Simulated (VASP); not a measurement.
# Sc in VASP: single point with PBEsol

Aim: the single point of Sc with PBEsol.

All numbers are computed with VASP 6.6.1; they aren't measurements. Logs are shortened: lines on timing, memory, paths and dates and some standing lists are left out, and cuts for length are marked.

## Step 1: The cell of the first run

The cell holds a slab with vacuum, 3 atoms: a = 3.146 Å, b = 3.146 Å, c = 25.435 Å, α = 90.00°, β = 90.00°, γ = 120.00°.

## Step 2: Single point, PBEsol

INCAR

```
ALGO = Normal ; DIPOL = 0.5 0.5 0.376
EDIFF = 1E-6 ; ENCUT = 400
GGA = PS ; GGA_COMPAT = F
IDIPOL = 3 ; ISIF = 2
ISMEAR = 1 ; LASPH = T
LCHARG = F ; LDIPOL = T
LREAL = F ; LWAVE = F
NBANDS = 24 ; NELM = 120
NELMDL = -8 ; PREC = Accurate
SIGMA = 0.1
```

KPOINTS

```
k-points
0
Gamma
  12 12 1
```

POSCAR

```
Sc
1.0
    3.1458462089      0.0000000000      0.0000000000
   -1.5729231044      2.7243827333      0.0000000000
    0.0000000000      0.0000000000     25.4349690372
Sc
3
Direct
    0.3333333333      0.6666666667      0.2752116580
    0.6666666667      0.3333333333      0.3752362276
    0.3333333333      0.6666666667      0.4775749905
```

Potentials or basis: VASP PAW PBE potentials, release 64 (Sc_sv).

Started as:

```console
$ cat potpaw_PBE.64/Sc_sv/POTCAR > POTCAR
$ mpirun -np 1 vasp_std > vasp.out
```

OUTCAR:

```text
EDIFF = 1E-6
   ENCUT = 400
   GGA = PS
   ISIF = 2
   ISMEAR = 1
   LASPH = T
   LREAL = F
   NELM = 120
   NELMDL = -8
   PREC = Accurate

 ion  position               nearest neighbor table
   1  0.333  0.667  0.275-   2 3.13   2 3.13   2 3.13
   2  0.667  0.333  0.375-   1 3.13   1 3.13   1 3.13   3 3.17   3 3.17   3 3.17
   3  0.333  0.667  0.478-   2 3.17   2 3.17   2 3.17

  LATTYP: Found a hexagonal cell.
 ALAT       =     3.1458462089
 C/A-ratio  =     8.0852550787

  Lattice vectors:

 A1 = (   3.1458462089,   0.0000000000,   0.0000000000)
 A2 = (  -1.5729231044,   2.7243827333,   0.0000000000)
 A3 = (   0.0000000000,   0.0000000000,  25.4349690372)

Analysis of symmetry for initial positions (statically):
=====================================================================
 Subroutine PRICEL returns:
 Original cell was already a primitive cell.

 Routine SETGRP: Setting up the symmetry group for a
 hexagonal supercell.

 Subroutine GETGRP returns: Found  6 space group operations
 (whereof  6 operations were pure point group operations)
 out of a pool of 24 trial point group operations.

The static configuration has the point symmetry C_3v.

Analysis of symmetry for dynamics (positions and initial velocities):
=====================================================================
 Subroutine PRICEL returns:
 Original cell was already a primitive cell.

 Routine SETGRP: Setting up the symmetry group for a
 hexagonal supercell.

 Subroutine GETGRP returns: Found  6 space group operations
 (whereof  6 operations were pure point group operations)
 out of a pool of 24 trial point group operations.

The dynamic configuration has the point symmetry C_3v.

 Subroutine INISYM returns: Found  6 space group operations
 (whereof  6 operations are pure point group operations),
 and found     1 'primitive' translations

----------------------------------------------------------------------------------------

                                     Primitive cell

  volume of cell :     217.9901

  direct lattice vectors                    reciprocal lattice vectors
     3.145846209  0.000000000  0.000000000     0.317879494  0.183527811  0.000000000
    -1.572923104  2.724382733  0.000000000     0.000000000  0.367055622  0.000000000
     0.000000000  0.000000000 25.434969037     0.000000000  0.000000000  0.039315951

  length of vectors
     3.145846209  3.145846209 25.434969037     0.367055622  0.367055622  0.039315951

  position of ions in fractional coordinates (direct lattice)
     0.333333333  0.666666667  0.275211658
     0.666666667  0.333333333  0.375236228
     0.333333333  0.666666667  0.477574991

  ion indices of the primitive-cell ions
   primitive index   ion index
                 1           1
                 2           2
                 3           3

----------------------------------------------------------------------------------------

 KPOINTS: k-points

Automatic generation of k-mesh.
 Grid dimensions read from file:
 generate k-points for:   12   12    1

 Generating k-lattice:

  Cartesian coordinates                     Fractional coordinates (reciprocal lattice)
     0.026489958  0.015293984  0.000000000     0.083333333  0.000000000  0.000000000
     0.000000000  0.030587969  0.000000000     0.000000000  0.083333333  0.000000000
     0.000000000  0.000000000  0.039315951     0.000000000  0.000000000  1.000000000

  Length of vectors
     0.030587969  0.030587969  0.039315951

  Shift w.r.t. Gamma in fractional coordinates (k-lattice)
     0.000000000  0.000000000  0.000000000

 Subroutine IBZKPT returns following result:
 ===========================================

 Found     19 irreducible k-points:

 Following reciprocal coordinates:
            Coordinates               Weight
  0.000000  0.000000  0.000000      1.000000
  0.083333  0.000000  0.000000      6.000000
  0.166667  0.000000  0.000000      6.000000
  0.250000  0.000000  0.000000      6.000000
  0.333333  0.000000  0.000000      6.000000
  0.416667 -0.000000  0.000000      6.000000
[... 11 lines left out ...]
  0.333333  0.250000  0.000000     12.000000
  0.333333  0.333333  0.000000      2.000000
   k-points           NKPTS =     19   k-points in BZ     NKDIM =     19   number of bands    NBANDS=     24
   number of dos      NEDOS =    301   number of ions     NIONS =      3
   total plane-waves  NPLWV =  96768
   dimension x,y,z NGX =    24 NGY =   24 NGZ =  168
   dimension x,y,z NGXF=    48 NGYF=   48 NGZF=  336
   ions per type =               3
   NGX,Y,Z   is equivalent  to a cutoff of  12.68, 12.68, 10.98 a.u.
   NGXF,Y,Z  is equivalent  to a cutoff of  25.37, 25.37, 21.96 a.u.
 SYSTEM =  unknown system
   PREC   = accura    normal or accurate (medium, high low for compatibility)
   ISTART =      0    job   : 0-new  1-cont  2-samecut
   ICHARG =      2    charge: 1-file 2-atom 10-const
   ISPIN  =      1    spin polarized calculation?
   LNONCOLLINEAR =      F non collinear calculations
   LSORBIT =      F    spin-orbit coupling
   LASPH  =      T    aspherical Exc in radial PAW
   ENCUT  =  400.0 eV  29.40 Ry    5.42 a.u.   5.13  5.13 41.48*2*pi/ulx,y,z
   NELM   =    120;   NELMIN=  2; NELMDL= -8     # of ELM steps
   EDIFF  = 0.1E-05   stopping-criterion for ELM
   LREAL  =      F    real-space projection
   EDIFFG = 0.1E-04   stopping-criterion for IOM
   NSW    =      0    number of steps for IOM
   IBRION =     -1    ionic relax: 0-MD 1-quasi-New 2-CG
   NFREE  =      0    steps in history (QN), initial steepest desc. (CG)
   ISIF   =      2    stress and relaxation
   ISYM   =      2    0-nonsym 1-usesym 2-fastsym
   POTIM  = 0.5000    time-step for ionic-motion
   TEBEG  =    0.0;   TEEND  =   0.0 temperature during run
   PSTRESS=    0.0 pullay stress
   NELECT =      33.0000    total number of electrons
   NUPDOWN=      -1.0000    fix difference up-down
   EMIN   =  10.00;   EMAX   =-10.00  energy-range for DOS
   EFERMI =   0.00;   METHOD = LEGACY
   ISMEAR =     1;   SIGMA  =   0.10  broadening in eV -4-tet -1-fermi 0-gaus
   EFERMI_NEDOS =   21; number of points for ismear=-14 and -15
   IALGO  =     38    algorithm
   IMIX   =      4    mixing-type and parameters
     AMIX     =   0.40;   BMIX     =  1.00
     AMIX_MAG =   1.60;   BMIX_MAG =  1.00
  volume/ion in A,a.u.               =      72.66       490.36
  Fermi-wavevector in a.u.,A,eV,Ry     =   0.872504  1.648793 10.357604  0.761262
  Thomas-Fermi vector in A             =   1.991762
   LORBIT       =      0    0 simple, 1 ext, 2 COOP (PROOUT), +10 PAW based schemes
   GGA     = PS    functional components
   LHFCALC =     F    Hartree Fock is set to
   AEXX    =    0.0000 exact exchange contribution
   IVDW    =     0    specifies the selected vdW correction
   LEPSILON=     F    determine dielectric tensor
   LRPA    =     F    only Hartree local field effects (RPA)
 non-spin polarized calculation
 Methfessel and Paxton  Order N= 1 SIGMA  =   0.10
  energy-cutoff  :      400.00
  volume of cell :      217.99
 maximum number of plane-waves:      3987
 NGX is ok and might be reduce to    24

 dipolmoment           0.000000      0.000000     -0.001655 electrons x Angstroem

 number of electron      33.0000005 magnetization

 dipolmoment           0.000000      0.000000      0.002698 electrons x Angstroem

 Free energy of the ion-electron system (eV)
  ---------------------------------------------------
  ext. energy  EPLUGINS =         0.00000000
  ---------------------------------------------------
  free energy    TOTEN  =       -18.18688869 eV

  energy without entropy =      -18.18651494  energy(sigma->0) =      -18.18676411

 E-fermi :  -1.0922     XC(G=0):  -3.9621

 val. band max:       -1.1083006422   @ k =   0.2500   0.0833   0.0000
 cond. band min:      -1.0811806105   @ k =   0.0000   0.0000   0.0000
 fundamental gap:      0.0271200318
 Fermi energy:        -1.0922184899

 k-point     1 :       0.0000    0.0000    0.0000
  band No.  band energies     occupation
      1     -50.4081      2.00000
      2     -50.3541      2.00000
      3     -49.8293      2.00000
      4     -29.2345      2.00000
      5     -29.1599      2.00000
      6     -28.8919      2.00000
[... 16 lines left out ...]
     23       0.5355     -0.00000
     24       0.9387      0.00000

 k-point     2 :       0.0833    0.0000    0.0000
  band No.  band energies     occupation
      1     -50.4037      2.00000
      2     -50.3496      2.00000
      3     -49.8251      2.00000
      4     -29.2272      2.00000
      5     -29.1560      2.00000
      6     -28.9229      2.00000
[... 16 lines left out ...]
     23       0.6622     -0.00000
     24       0.8456     -0.00000

 k-point     3 :       0.1667    0.0000    0.0000
  band No.  band energies     occupation
      1     -50.3919      2.00000
      2     -50.3378      2.00000
      3     -49.8137      2.00000
      4     -29.2077      2.00000
      5     -29.1456      2.00000
      6     -29.0061      2.00000
[... 16 lines left out ...]
     23       0.8886     -0.00000
     24       1.0244      0.00000

 k-point     4 :       0.2500    0.0000    0.0000
  band No.  band energies     occupation
      1     -50.3759      2.00000
      2     -50.3215      2.00000
      3     -49.7982      2.00000
      4     -29.1835      2.00000
      5     -29.1354      2.00000
      6     -29.1126      2.00000
[... 16 lines left out ...]
     23       1.0855      0.00000
     24       1.4589      0.00000

 k-point     5 :       0.3333    0.0000    0.0000
  band No.  band energies     occupation
      1     -50.3597      2.00000
      2     -50.3052      2.00000
      3     -49.7825      2.00000
      4     -29.2307      2.00000
      5     -29.1851      2.00000
      6     -29.1526      2.00000
[... 16 lines left out ...]
     23       1.4315      0.00000
     24       1.5225      0.00000

 k-point     6 :       0.4167   -0.0000    0.0000
  band No.  band energies     occupation
      1     -50.3478      2.00000
      2     -50.2932      2.00000
      3     -49.7710      2.00000
      4     -29.3083      2.00000
      5     -29.2610      2.00000
      6     -29.1441      2.00000
[... 16 lines left out ...]
     23       1.4882      0.00000
     24       1.8110      0.00000
[... 244 lines left out ...]
 k-point    16 :       0.4167    0.1667    0.0000
  band No.  band energies     occupation
      1     -50.3397      2.00000
      2     -50.2850      2.00000
      3     -49.7632      2.00000
      4     -29.2991      2.00000
      5     -29.2520      2.00000
      6     -29.1351      2.00000
[... 16 lines left out ...]
     23       1.1497      0.00000
     24       2.0469      0.00000

 k-point    17 :       0.2500    0.2500    0.0000
  band No.  band energies     occupation
      1     -50.3435      2.00000
      2     -50.2888      2.00000
      3     -49.7668      2.00000
      4     -29.2533      2.00000
      5     -29.2060      2.00000
      6     -29.1375      2.00000
[... 16 lines left out ...]
     23       1.0763      0.00000
     24       1.6960      0.00000

 k-point    18 :       0.3333    0.2500    0.0000
  band No.  band energies     occupation
      1     -50.3375      2.00000
      2     -50.2828      2.00000
      3     -49.7610      2.00000
      4     -29.2567      2.00000
      5     -29.2097      2.00000
      6     -29.1317      2.00000
[... 16 lines left out ...]
     23       1.1691      0.00000
     24       1.9962      0.00000

 k-point    19 :       0.3333    0.3333    0.0000
  band No.  band energies     occupation
      1     -50.3354      2.00000
      2     -50.2806      2.00000
      3     -49.7589      2.00000
      4     -29.2071      2.00000
      5     -29.1980      2.00000
      6     -29.1576      2.00000
[... 16 lines left out ...]
     23       1.2496      0.00000
     24       2.0185      0.00000

------------------------ aborting loop because EDIFF is reached ----------------------------------------

 vacuum level on the upper side and lower side of the slab       (xc-potential included)        -0.208        -0.261

  FORCE on cell =-STRESS in cart. coord.  units (eV):
  Direction    XX          YY          ZZ          XY          YZ          ZX
  --------------------------------------------------------------------------------------
  -------------------------------------------------------------------------------------
  Total        1.2477025      1.2477025     -0.1376101      0.0000000      0.0000000     -0.0000000
  in kB        9.1703267      9.1703267     -1.0114023      0.0000000      0.0000000     -0.0000000
  external PRESSURE =       5.7764171 kB  Pullay stress =       0.0000000 kB

 VOLUME and BASIS-vectors are now :
 -----------------------------------------------------------------------------
  energy-cutoff  :      400.00
  volume of cell :      217.99
      direct lattice vectors                 reciprocal lattice vectors
     3.145846209  0.000000000  0.000000000     0.317879494  0.183527811  0.000000000
    -1.572923104  2.724382733  0.000000000     0.000000000  0.367055622  0.000000000
     0.000000000  0.000000000 25.434969037     0.000000000  0.000000000  0.039315951

 POSITION                                       TOTAL-FORCE (eV/Angst)
 -----------------------------------------------------------------------------------
     -0.00000      1.81626      7.00000         0.000000      0.000000     -0.039428
      1.57292      0.90813      9.54412        -0.000000      0.000000      0.109548
     -0.00000      1.81626     12.14711         0.000000      0.000000     -0.070120
 -----------------------------------------------------------------------------------
    total drift:                                0.000000     -0.000000     -0.000159

  FREE ENERGIE OF THE ION-ELECTRON SYSTEM (eV)
  ---------------------------------------------------
  free  energy   TOTEN  =       -18.1868886857 eV

  energy  without entropy=      -18.1865149438  energy(sigma->0) =      -18.18676411

 vacuum level on the upper side and lower side of the slab         2.357         2.301
```

Run time: 4 min. Hardware: 1 thread of Intel Xeon 8481C, shared host; peak memory 0.28 GiB.

Results:

```
Free energy            : -18.1869 eV
Largest force          : 0.110 eV/Å
Band gap on the k mesh : zero (an odd number of electrons rules out a gap without spin polarisation)
```

Forces on the atoms (eV/Å):
```
Sc   0.000  0.000 -0.039
Sc   0.000  0.000  0.110
Sc   0.000  0.000 -0.070
```

Caveat: the PAW data sets were made with another functional, which shifts forces and pressure a little.

The gap in the log of VASP goes by the Fermi energy; the results here count the filled bands.